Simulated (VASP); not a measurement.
Wanted: the native input for a VASP 6.6.1 run.

| Item | Value |
| --- | --- |
| Task | single point |
| Functional | PBE |
| Potentials or basis | VASP PAW PBE potentials, release 64 (Cd, S) |
| Cutoff | 520 eV |
| k mesh | 4 × 2 × 2 |
| Occupations | gaussian, width 0.1 eV |
| Spin | no spin polarisation |
| Dipole correction | no |
| Further INCAR settings | ALGO = Normal; EDIFF = 1e-06; NBANDS = 46 |

The structure of CdS lies in POSCAR:

```
CdS
1.0
    1.9396188657     -3.7800413460      0.0000000000
   -1.9396188657      0.0000000000     -6.4096895929
    5.8188565971      3.7800413460      0.0000000000
Cd S
4 4
Direct
    0.9661991683      0.8647966732      0.4661991683
    0.4661991683      0.8647966732      0.9661991683
    0.3411991683      0.3647966732      0.3411991683
    0.8411991683      0.3647966732      0.8411991683
    0.1588008317      0.6352033268      0.1588008317
    0.6588008317      0.6352033268      0.6588008317
    0.7838008317      0.1352033268      0.2838008317
    0.2838008317      0.1352033268      0.7838008317
```

One way to write it, as run:

INCAR

```
SYSTEM = CdS
PREC = Accurate ; ENCUT = 520
EDIFF = 1E-6 ; ISMEAR = 0
SIGMA = 0.1 ; LREAL = .FALSE.
LASPH = .TRUE. ; NELM = 100
ALGO = Normal ; ISIF = 2
LWAVE = .FALSE. ; LCHARG = .FALSE.
GGA = PE ; NBANDS = 46
```

KPOINTS

```
Automatic mesh
0
G
  4 2 2
  0 0 0
```

Potentials or basis: VASP PAW PBE potentials, release 64 (Cd, S).

The run is started by

```sh
$ cat potpaw_PBE.64/Cd/POTCAR potpaw_PBE.64/S/POTCAR > POTCAR
$ mpirun -np 1 vasp_std > vasp.out
```

It gave:

```yaml
Pressure: 0.3 GPa
Largest_force: 0.020 eV/Å
Band_gap_on_the_k_mesh: 0.74 eV
```

Caveat: the k points lie up to 0.49 Å⁻¹ apart; semilocal functionals underestimate gaps, and a narrow one can read as zero.

Run time: 69 s on 1 thread of Intel(R) Xeon(R) 6975P-C (Granite Rapids), on a shared host, peak memory 0.3 GiB.
